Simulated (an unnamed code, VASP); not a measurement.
# One calculation of AlNi2, two programs

The input POSCAR:

```
AlNi2
1.0
    3.9740030242      0.0000000000      0.0000000000
   -1.9870015121      3.4415875737      0.0000000000
    0.0000000000      0.0000000000      4.9042588200
Al Ni
2 4
Direct
    0.3333333333      0.6666666667      0.1898740600
    0.6666666667      0.3333333333      0.8101259400
    0.3333333333      0.6666666667      0.6851100400
    0.6666666667      0.3333333333      0.3148899600
    0.0000000000      0.0000000000      0.5000000000
    0.0000000000      0.0000000000      0.0000000000
```

INCAR.step1

```
PREC = Accurate ; ENCUT = 520
ISMEAR = 0 ; SIGMA = 0.1
LREAL = F ; LASPH = T
NELM = 100 ; NBANDS = 32
GGA = PE ; ALGO = Normal
EDIFF = 1E-4 ; LWAVE = T
LCHARG = F
```

File INCAR.step2:

```
PREC = Accurate ; ENCUT = 520
EDIFF = 1E-6 ; ISMEAR = 0
SIGMA = 0.1 ; LREAL = F
LASPH = T ; NELM = 100
ALGO = Normal ; ISIF = 2
LWAVE = F ; LCHARG = T
METAGGA = R2SCAN ; LMIXTAU = T
LELF = T ; LVHAR = T
NBANDS = 32 ; ISTART = 1
```

KPOINTS

```
Automatic mesh
0
Gamma
  12 12 10
```

Input for the unnamed code:

```yaml
crystal:
  lattice:
    - [3.9740030242, 0.0, 0.0]
    - [-1.9870015121, 3.4415875737, 0.0]
    - [0.0, 0.0, 4.90425882]
  atoms:
    - { symbol: Al, position: [0.3333333333, 0.6666666667, 0.18987406] }
    - { symbol: Al, position: [0.6666666667, 0.3333333333, 0.81012594] }
    - { symbol: Ni, position: [0.3333333333, 0.6666666667, 0.68511004] }
    - { symbol: Ni, position: [0.6666666667, 0.3333333333, 0.31488996] }
    - { symbol: Ni, position: [0.0, 0.0, 0.5] }
    - { symbol: Ni, position: [0.0, 0.0, 0.0] }
basis:
  ecutwfc: 500
kpoints:
  mp_grid: { grid: [12, 12, 10] }
hamiltonian:
  xc: r2scan
scf:
  occupations: { method: gaussian, width: 0.1 }
output:
  forces: true
  stress: true
  eigenvalues: true
```

Alike in both runs: task single point; functional r2SCAN; k mesh 12 × 12 × 10; occupations gaussian, width 0.1 eV; no spin polarisation.

```csv
,VASP,unnamed code
version,VASP 6.6.1,unnamed code
potentials or method,"VASP PAW PBE potentials, release 64 (Al, Ni)","scalar-relativistic, plane waves, PAW"
plane-wave cutoff (eV),520,500
valence electrons in the cell,46,78
```

|  | VASP | unnamed code | unnamed code less VASP |
| --- | --- | --- | --- |
| gap on the k mesh at the Fermi level (eV) | none | none | - |
| pressure (GPa) | 0.7 | 0.7 | -0.01 |
| traceless stress, the component that is largest in VASP (GPa) | -0.08 | -0.07 | +0.012 |

VASP's potentials were made for PBE, not for r2SCAN. A gap of «none» marks a metal or a gap that the smearing closes. With one functional, cell and mesh, what is left measures potentials, basis and numerics. VASP's potentials hold 46 valence electrons a cell and the unnamed code's 78, so a difference there can come from the potentials and not from the codes.

Time and hardware:

|  | unnamed code | VASP |
| --- | --- | --- |
| wall time | 58 s | not given |
| run on | 1 thread | 1 core |
| processor | Intel Xeon Platinum 8488C (Sapphire Rapids) | Intel Xeon 8259CL |
| launch command | `dft run input.yaml --threads 1 --pin off --max-ram 2560MiB --backend cpu --events-out ev --progress --plain --runs-dir out` | `mpirun -np 1 vasp_std > vasp.out` |

Each time is that of a single run on a host shared with other jobs, which can slow it. A time includes anything else that the run computed. The unnamed code was a development build. These times show the scale of the cost.
